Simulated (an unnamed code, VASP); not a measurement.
## Two plane-wave programs on Hg

```
Hg
1.0
    -1.84557    1.84557    1.84557
     1.84557   -1.84557    1.84557
     1.84557    1.84557   -1.84557
Hg
1
Direct
  0.00000 0.00000 0.00000
```

Alike in both runs: task single point; functional LDA; k mesh 14 × 14 × 14; occupations fermi-dirac, width 0.1 eV; no spin polarisation.

|  | VASP | unnamed code |
| --- | --- | --- |
| version | VASP 6.6.1 | unnamed code |
| potentials or method | VASP PAW LDA potentials, release 64 (Hg) | plane waves (420 eV) with PAW, scalar-relativistic |
| plane-wave cutoff (eV) | 520 | 420 |
| valence electrons in the cell | 12 | 20 |

```csv
,VASP,unnamed code,unnamed code less VASP
pressure (GPa),-3.4,-3.6,-0.27
```

The unnamed code warns that its potentials were made for another functional, while VASP's fit it. LDA's correlation is that of Perdew and Zunger in VASP and of Perdew and Wang (1992) in the unnamed code. VASP's potentials hold 12 valence electrons a cell and the unnamed code's 20, so a difference there can come from the potentials and not from the codes.

Spin-orbit coupling is off throughout.

Run times:

|  | VASP | unnamed code |
| --- | --- | --- |
| wall time | not given | 0.92 s |
| run on | 1 core | 2 threads |
| processor | AMD EPYC 9R45 (Zen 5) | Arm Neoverse V2 |
| launch command | `mpirun -np 1 vasp_std > vasp.out` | not recorded |

Each time is that of a single run on a shared host, so it is rough. A time includes anything else that the run computed. The unnamed code was a development build. These times show the scale of the cost.
